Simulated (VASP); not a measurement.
# Co (Fm-3m) in VASP: notebook, part 2 of 2

VASP 6.6.1. The steps go on from the part before.

## (3) Single point, PBE (10.34 Å³/atom)

This run uses another cell than the first one, of 10.34 Å³/atom.

The input, INCAR:

```
SYSTEM = Co
PREC     = Accurate       ! precision mode
ENCUT    = 600            ! plane-wave cutoff, eV
EDIFF    = 1E-6           ! SCF threshold, eV
ISMEAR   = -1             ! smearing method
SIGMA    = 0.1            ! smearing width, eV
LREAL    = .False.        ! projectors in reciprocal space
LASPH    = .True.         ! aspherical terms in the spheres
NELM     = 120            ! most SCF steps
ALGO     = Normal         ! electronic algorithm
ISIF     = 2              ! what is computed and relaxed
LWAVE    = .False.        ! write WAVECAR
LCHARG   = .False.        ! write CHGCAR
GGA      = PE             ! functional
NBANDS   = 10             ! bands
GGA_COMPAT= .False.
```

The input, KPOINTS:

```
regular mesh
0
Gamma
  18 18 18
  0 0 0
```

The input, POSCAR:

```
Co
1.0
    0.0000000000      1.7289085830      1.7289085830
    1.7289085830      0.0000000000      1.7289085830
    1.7289085830      1.7289085830      0.0000000000
Co
1
Direct
    0.0000000000      0.0000000000      0.0000000000
```

Potentials or basis: VASP PAW PBE potentials, release 64 (Co).

Command:

```sh
$ cat potpaw_PBE.64/Co/POTCAR > POTCAR
$ mpirun -np 1 vasp_std > vasp.out
```

OUTCAR:

```text
SYSTEM = Co
   PREC = Accurate
   ENCUT = 600
   EDIFF = 1E-6
   ISMEAR = -1
   LREAL = .False.
   LASPH = .True.
   NELM = 120
   ISIF = 2
   GGA = PE

 ion  position               nearest neighbor table
   1  0.000  0.000  0.000-

  LATTYP: Found a face centered cubic cell.
 ALAT       =     3.4578171660

  Lattice vectors:

 A1 = (   0.0000000000,   1.7289085830,   1.7289085830)
 A2 = (   1.7289085830,   0.0000000000,   1.7289085830)
 A3 = (   1.7289085830,   1.7289085830,   0.0000000000)

Analysis of symmetry for initial positions (statically):
=====================================================================
 Subroutine PRICEL returns:
 Original cell was already a primitive cell.

 Routine SETGRP: Setting up the symmetry group for a
 face centered cubic supercell.

 Subroutine GETGRP returns: Found 48 space group operations
 (whereof 48 operations were pure point group operations)
 out of a pool of 48 trial point group operations.

The static configuration has the point symmetry O_h .

Analysis of symmetry for dynamics (positions and initial velocities):
=====================================================================
 Subroutine PRICEL returns:
 Original cell was already a primitive cell.

 Routine SETGRP: Setting up the symmetry group for a
 face centered cubic supercell.

 Subroutine GETGRP returns: Found 48 space group operations
 (whereof 48 operations were pure point group operations)
 out of a pool of 48 trial point group operations.

The dynamic configuration has the point symmetry O_h .

 Subroutine INISYM returns: Found 48 space group operations
 (whereof 48 operations are pure point group operations),
 and found     1 'primitive' translations

----------------------------------------------------------------------------------------

                                     Primitive cell

  volume of cell :      10.3358

  direct lattice vectors                    reciprocal lattice vectors
     0.000000000  1.728908583  1.728908583    -0.289199791  0.289199791  0.289199791
     1.728908583  0.000000000  1.728908583     0.289199791 -0.289199791  0.289199791
     1.728908583  1.728908583  0.000000000     0.289199791  0.289199791 -0.289199791

  length of vectors
     2.445045966  2.445045966  2.445045966     0.500908731  0.500908731  0.500908731

  position of ions in fractional coordinates (direct lattice)
     0.000000000  0.000000000  0.000000000

  ion indices of the primitive-cell ions
   primitive index   ion index
                 1           1

----------------------------------------------------------------------------------------

 KPOINTS: regular mesh

Automatic generation of k-mesh.
 Grid dimensions read from file:
 generate k-points for:   18   18   18

 Generating k-lattice:

  Cartesian coordinates                     Fractional coordinates (reciprocal lattice)
    -0.016066655  0.016066655  0.016066655     0.055555556  0.000000000  0.000000000
     0.016066655 -0.016066655  0.016066655     0.000000000  0.055555556  0.000000000
     0.016066655  0.016066655 -0.016066655     0.000000000  0.000000000  0.055555556

  Length of vectors
     0.027828263  0.027828263  0.027828263

  Shift w.r.t. Gamma in fractional coordinates (k-lattice)
     0.000000000  0.000000000  0.000000000

 Subroutine IBZKPT returns following result:
 ===========================================

 Found    195 irreducible k-points:

 Following reciprocal coordinates:
            Coordinates               Weight
  0.000000  0.000000  0.000000      1.000000
  0.055556  0.000000  0.000000      8.000000
  0.111111  0.000000  0.000000      8.000000
  0.166667  0.000000  0.000000      8.000000
  0.222222  0.000000  0.000000      8.000000
  0.277778  0.000000  0.000000      8.000000
[... 16 lines left out ...]
 -0.277778  0.055556  0.000000     24.000000
 -0.222222  0.055556  0.000000     24.000000
 [... further k-points ...]
   k-points           NKPTS =    195   k-points in BZ     NKDIM =    195   number of bands    NBANDS=     10
   number of dos      NEDOS =    301   number of ions     NIONS =      1
   total plane-waves  NPLWV =   8000
   dimension x,y,z NGX =    20 NGY =   20 NGZ =   20
   dimension x,y,z NGXF=    40 NGYF=   40 NGZF=   40
   ions per type =               1
   NGX,Y,Z   is equivalent  to a cutoff of  13.60, 13.60, 13.60 a.u.
   NGXF,Y,Z  is equivalent  to a cutoff of  27.20, 27.20, 27.20 a.u.
 SYSTEM =  Co
   PREC   = accura    normal or accurate (medium, high low for compatibility)
   ISTART =      0    job   : 0-new  1-cont  2-samecut
   ICHARG =      2    charge: 1-file 2-atom 10-const
   ISPIN  =      1    spin polarized calculation?
   LNONCOLLINEAR =      F non collinear calculations
   LSORBIT =      F    spin-orbit coupling
   LASPH  =      T    aspherical Exc in radial PAW
   ENCUT  =  600.0 eV  44.10 Ry    6.64 a.u.   4.88  4.88  4.88*2*pi/ulx,y,z
   NELM   =    120;   NELMIN=  2; NELMDL= -5     # of ELM steps
   EDIFF  = 0.1E-05   stopping-criterion for ELM
   LREAL  =      F    real-space projection
   EDIFFG = 0.1E-04   stopping-criterion for IOM
   NSW    =      0    number of steps for IOM
   IBRION =     -1    ionic relax: 0-MD 1-quasi-New 2-CG
   NFREE  =      0    steps in history (QN), initial steepest desc. (CG)
   ISIF   =      2    stress and relaxation
   ISYM   =      2    0-nonsym 1-usesym 2-fastsym
   POTIM  = 0.5000    time-step for ionic-motion
   TEBEG  =    0.0;   TEEND  =   0.0 temperature during run
   PSTRESS=    0.0 pullay stress
   NELECT =       9.0000    total number of electrons
   NUPDOWN=      -1.0000    fix difference up-down
   EMIN   =  10.00;   EMAX   =-10.00  energy-range for DOS
   EFERMI =   0.00;   METHOD = LEGACY
   ISMEAR =    -1;   SIGMA  =   0.10  broadening in eV -4-tet -1-fermi 0-gaus
   EFERMI_NEDOS =   21; number of points for ismear=-14 and -15
   IALGO  =     38    algorithm
   IMIX   =      4    mixing-type and parameters
     AMIX     =   0.40;   BMIX     =  1.00
     AMIX_MAG =   1.60;   BMIX_MAG =  1.00
  volume/ion in A,a.u.               =      10.34        69.75
  Fermi-wavevector in a.u.,A,eV,Ry     =   1.563293  2.954195 33.251062  2.443884
  Thomas-Fermi vector in A             =   2.666085
   LORBIT       =      0    0 simple, 1 ext, 2 COOP (PROOUT), +10 PAW based schemes
   GGA     = PE    functional components
   LHFCALC =     F    Hartree Fock is set to
   AEXX    =    0.0000 exact exchange contribution
   IVDW    =     0    specifies the selected vdW correction
   LEPSILON=     F    determine dielectric tensor
   LRPA    =     F    only Hartree local field effects (RPA)
 non-spin polarized calculation
  energy-cutoff  :      600.00
  volume of cell :       10.34
 maximum number of plane-waves:       355
   NGX =  9   NGY =  9   NGZ =  9

 number of electron       9.0000001 magnetization

 Free energy of the ion-electron system (eV)
  ---------------------------------------------------
  ext. energy  EPLUGINS =         0.00000000
  ---------------------------------------------------
  free energy    TOTEN  =        -6.87759046 eV

  energy without entropy =       -6.80168286  energy(sigma->0) =       -6.83963666

 E-fermi :  10.8297     XC(G=0): -13.7105

 val. band max:       10.8225802657   @ k =  -0.4444   0.4444   0.1111
 cond. band min:      10.8342198143   @ k =  -0.3333   0.2778   0.0556
 fundamental gap:      0.0116395486
 Fermi energy:        10.8297006255

 k-point     1 :       0.0000    0.0000    0.0000
  band No.  band energies     occupation
      1       1.7551      2.00000
      2       8.9269      2.00000
      3       8.9269      2.00000
      4       8.9269      2.00000
      5      10.2704      1.99258
      6      10.2704      1.99258
      7      34.3369      0.00000
      8      39.2996      0.00000
      9      39.2996      0.00000
     10      39.2996      0.00000
[... 287 lines left out ...]
 k-point    24 :      -0.2222    0.0556    0.0000
  band No.  band energies     occupation
      1       4.0310      2.00000
      2       8.4170      2.00000
      3       9.1651      2.00000
      4       9.2310      2.00000
      5      10.1671      1.99735
      6      10.5657      1.86684
      7      26.9878      0.00000
      8      33.5838      0.00000
      9      37.0726      0.00000
     10      39.6747      0.00000

 [... further k-points ...]

------------------------ aborting loop because EDIFF is reached ----------------------------------------

  FORCE on cell =-STRESS in cart. coord.  units (eV):
  Direction    XX          YY          ZZ          XY          YZ          ZX
  --------------------------------------------------------------------------------------
  -------------------------------------------------------------------------------------
  Total       -0.0556228     -0.0556228     -0.0556228      0.0000000     -0.0000000      0.0000000
  in kB       -8.6221820     -8.6221820     -8.6221820      0.0000000     -0.0000000      0.0000000
  external PRESSURE =      -8.6221820 kB  Pullay stress =       0.0000000 kB

 VOLUME and BASIS-vectors are now :
 -----------------------------------------------------------------------------
  energy-cutoff  :      600.00
  volume of cell :       10.34
      direct lattice vectors                 reciprocal lattice vectors
     0.000000000  1.728908583  1.728908583    -0.289199791  0.289199791  0.289199791
     1.728908583  0.000000000  1.728908583     0.289199791 -0.289199791  0.289199791
     1.728908583  1.728908583  0.000000000     0.289199791  0.289199791 -0.289199791

 POSITION                                       TOTAL-FORCE (eV/Angst)
 -----------------------------------------------------------------------------------
      0.00000      0.00000      0.00000        -0.000000     -0.000000     -0.000000
 -----------------------------------------------------------------------------------
    total drift:                                0.000000      0.000000      0.000000

  FREE ENERGIE OF THE ION-ELECTRON SYSTEM (eV)
  ---------------------------------------------------
  free  energy   TOTEN  =        -6.8775904639 eV

  energy  without entropy=       -6.8016828649  energy(sigma->0) =       -6.83963666
```

It took 22 s on 1 thread of Intel Xeon 8259CL, shared host; peak memory 0.15 GiB.

What came out:

```
Free energy            : -6.8776 eV
Pressure               : -0.9 GPa
Band gap on the k mesh : zero (an odd number of electrons rules out a gap without spin polarisation)
```

Levels at points of the mesh, in eV from the Fermi level:
| k point | band 1 | band 2 | band 3 | band 4 | band 5 | band 6 | band 7 | band 8 | band 9 |
| --- | --- | --- | --- | --- | --- | --- | --- | --- | --- |
| (0.00, 0.00, 0.00) | -9.07 | -1.90 | -1.90 | -1.90 | -0.56 | -0.56 | 23.51 | 28.47 | 28.47 |
| (0.50, 0.00, 0.00) | -4.83 | -1.97 | -1.97 | -0.11 | 0.35 | 0.35 | 7.20 | 22.09 | 26.15 |
| (0.50, 0.50, 0.00) | -4.80 | -4.13 | 0.33 | 0.58 | 0.58 | 2.83 | 10.70 | 15.70 | 15.70 |

Caveat: the run has no spin polarisation.

## (4) Single point, PBE (10.75 Å³/atom)

This run uses another cell than the first one, of 10.75 Å³/atom.

The input, INCAR:

```
SYSTEM = Co
PREC = Accurate
ENCUT = 600
EDIFF = 1E-6
ISMEAR = -1
SIGMA = 0.1
LREAL = .False.
LASPH = .True.
NELM = 120
ALGO = Normal
ISIF = 2
LWAVE = .False.
LCHARG = .False.
GGA = PE
NBANDS = 10
GGA_COMPAT = .False.
```

KPOINTS is that of step 3.

The input, POSCAR:

```
Co
1.0
    0.0000000000      1.7516599892      1.7516599892
    1.7516599892      0.0000000000      1.7516599892
    1.7516599892      1.7516599892      0.0000000000
Co
1
Direct
    0.0000000000      0.0000000000      0.0000000000
```

Command:

```sh
$ cat potpaw_PBE.64/Co/POTCAR > POTCAR
$ mpirun -np 1 vasp_std > vasp.out
```

Run time: 20 s. Hardware: 1 thread of Intel Xeon 8259CL, shared host; peak memory 0.15 GiB.

Results (log left out):

| Property | Result |
| --- | --- |
| Free energy | -6.8638 eV |
| Pressure | -9.6 GPa |
| Band gap on the k mesh | zero (an odd number of electrons rules out a gap without spin polarisation) |

Levels at points of the mesh, in eV from the Fermi level:
```
           k point  band 1  band 2  band 3  band 4  band 5  band 6  band 7  band 8
(0.00, 0.00, 0.00)   -8.81   -1.79   -1.79   -1.79   -0.53   -0.53   23.20   27.87
(0.50, 0.00, 0.00)   -4.60   -1.85   -1.85   -0.06    0.33    0.33    6.88   21.80
(0.50, 0.50, 0.00)   -4.53   -3.89    0.31    0.54    0.54    2.78   10.32   15.31
```

Caveat: the cell stands under tension; the run has no spin polarisation.

## (5) Single point, PBE (11.16 Å³/atom)

This run uses another cell than the first one, of 11.16 Å³/atom.

The input, INCAR:

```
SYSTEM = Co
PREC = Accurate ; ENCUT = 600
EDIFF = 1E-6 ; ISMEAR = -1
SIGMA = 0.1 ; LREAL = .FALSE.
LASPH = .TRUE. ; NELM = 120
ALGO = Normal ; ISIF = 2
LWAVE = .FALSE. ; LCHARG = .FALSE.
GGA = PE ; NBANDS = 10
GGA_COMPAT = .FALSE.
```

The input, KPOINTS:

```
Automatic mesh
0
G
  18 18 18
  0 0 0
```

The input, POSCAR:

```
Co
1.0
    0.0000000000      1.7738352546      1.7738352546
    1.7738352546      0.0000000000      1.7738352546
    1.7738352546      1.7738352546      0.0000000000
Co
1
Direct
    0.0000000000      0.0000000000      0.0000000000
```

Command:

```sh
$ cat potpaw_PBE.64/Co/POTCAR > POTCAR
$ mpirun -np 1 vasp_std > vasp.out
```

Wall time 21 s (1 thread of Intel Xeon 8259CL, shared host); peak memory 0.14 GiB.

The run converged. Its results:

```yaml
Free_energy: -6.8300 eV
Pressure: -16.5 GPa
Band_gap_on_the_k_mesh: zero (an odd number of electrons rules out a gap without spin polarisation)
```

Levels at points of the mesh, in eV from the Fermi level:
| k point | band 1 | band 2 | band 3 | band 4 | band 5 | band 6 | band 7 | band 8 |
| --- | --- | --- | --- | --- | --- | --- | --- | --- |
| (0.00, 0.00, 0.00) | -8.57 | -1.69 | -1.69 | -1.69 | -0.50 | -0.50 | 22.90 | 27.29 |
| (0.50, 0.00, 0.00) | -4.38 | -1.75 | -1.75 | -0.01 | 0.31 | 0.31 | 6.58 | 21.51 |
| (0.50, 0.50, 0.00) | -4.29 | -3.68 | 0.29 | 0.51 | 0.51 | 2.73 | 9.96 | 14.95 |

Caveat: the cell stands under tension; the run has no spin polarisation. Spin polarisation is off, so any magnetic state and its effect on volume and gap are missing.

## (6) Single point, PBE (11.58 Å³/atom)

This run uses another cell than the first one, of 11.58 Å³/atom.

The input, INCAR:

```
SYSTEM = Co
ALGO = Normal ; EDIFF = 1E-6
ENCUT = 600 ; GGA = PE
GGA_COMPAT = .FALSE. ; ISIF = 2
ISMEAR = -1 ; LASPH = .TRUE.
LCHARG = .FALSE. ; LREAL = .FALSE.
LWAVE = .FALSE. ; NBANDS = 10
NELM = 120 ; PREC = Accurate
SIGMA = 0.1
```

The input, KPOINTS:

```
k-points
0
G
  18 18 18
  0 0 0
```

The input, POSCAR:

```
Co
1.0
    0.0000000000      1.7954695240      1.7954695240
    1.7954695240      0.0000000000      1.7954695240
    1.7954695240      1.7954695240      0.0000000000
Co
1
Direct
    0.0000000000      0.0000000000      0.0000000000
```

Potentials or basis: VASP PAW PBE potentials, release 64 (Co).

Command:

```sh
$ cat potpaw_PBE.64/Co/POTCAR > POTCAR
$ mpirun -np 1 vasp_std > vasp.out
```

Wall time 22 s (1 thread of Intel Xeon 8259CL, shared host); peak memory 0.15 GiB.

It converged, with:

```yaml
Free_energy: -6.7803 eV
Pressure: -21.9 GPa
Band_gap_on_the_k_mesh: zero (an odd number of electrons rules out a gap without spin polarisation)
```

Levels at points of the mesh, in eV from the Fermi level:
| k point | band 1 | band 2 | band 3 | band 4 | band 5 | band 6 | band 7 | band 8 | band 9 |
| --- | --- | --- | --- | --- | --- | --- | --- | --- | --- |
| (0.00, 0.00, 0.00) | -8.33 | -1.60 | -1.60 | -1.60 | -0.47 | -0.47 | 22.61 | 26.73 | 26.73 |
| (0.50, 0.00, 0.00) | -4.19 | -1.66 | -1.66 | 0.03 | 0.29 | 0.29 | 6.31 | 21.24 | 24.18 |
| (0.50, 0.50, 0.00) | -4.07 | -3.49 | 0.28 | 0.49 | 0.49 | 2.70 | 9.63 | 14.61 | 14.61 |

Caveat: the cell stands under tension; the run has no spin polarisation.

## (7) Overview

```csv
cell,gap on the mesh (eV),pressure (GPa)
"a = 2.412 Å, angles 60.0°, 1 atom",none,10.2
"a = 2.445 Å, angles 60.0°, 1 atom",none,-0.9
"a = 2.477 Å, angles 60.0°, 1 atom",none,-9.6
"a = 2.509 Å, angles 60.0°, 1 atom",none,-16.5
"a = 2.539 Å, angles 60.0°, 1 atom",none,-21.9
```

Alike in all rows: task single point; level PBE; potentials or basis VASP PAW PBE potentials, release 64 (Co); no spin polarisation; k mesh 18 × 18 × 18; cutoff (eV) 600; smearing fermi-dirac 0.1 eV.

Caveats: the run has no spin polarisation; the cell stands under tension (at least some runs); the cell stands under pressure (at least some runs).

Total energies depend on the potentials used, so only differences within one code and one set of settings carry meaning.
